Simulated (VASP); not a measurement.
Write the native input for VASP 6.6.1 that does the following.

| Quantity | Value |
| --- | --- |
| Task | single point |
| Functional | LDA |
| Potentials or basis | VASP PAW LDA potentials, release 64 (In_d, P) |
| Cutoff | 500 eV |
| k mesh | 10 × 10 × 10 |
| Occupations | gaussian, width 0.02 eV |
| Spin | no spin polarisation |
| Dipole correction | no |
| Further INCAR settings | ALGO = Normal; EDIFF = 1e-06; NBANDS = 16 |

The structure of InP lies in POSCAR:

```
InP
1.0
    0.0000000000      2.9134252569      2.9134252569
    2.9134252569      0.0000000000      2.9134252569
    2.9134252569      2.9134252569      0.0000000000
In P
1 1
Direct
    0.0000000000      0.0000000000      0.0000000000
    0.2500000000      0.2500000000      0.2500000000
```

The input as run:

INCAR

```
SYSTEM = InP
ALGO = Normal
EDIFF = 1E-6
ENCUT = 500
GGA = CA
GGA_COMPAT = .False.
ISIF = 2
ISMEAR = 0
LASPH = .True.
LCHARG = .False.
LREAL = .False.
LWAVE = .False.
NBANDS = 16
NELM = 120
PREC = Accurate
SIGMA = 0.02
```

KPOINTS

```
k-points
0
Gamma
  10 10 10
  0 0 0
```

Potentials or basis: VASP PAW LDA potentials, release 64 (In_d, P).

Command:

```bash
$ cat potpaw_LDA.64/In_d/POTCAR potpaw_LDA.64/P/POTCAR > POTCAR
$ mpirun -np 1 vasp_std > vasp.out
```

Results of the run:

```yaml
Pressure: 0.0 GPa
Band_gap_on_the_k_mesh: 0.61 eV
```

Caveat: semilocal functionals underestimate gaps, and a narrow one can read as zero; spin-orbit coupling is left out, which moves the levels of the heavy elements.

It took 29 s on 1 thread of Intel(R) Xeon(R) Processor (Emerald Rapids), on a shared host, peak memory 0.17 GiB.
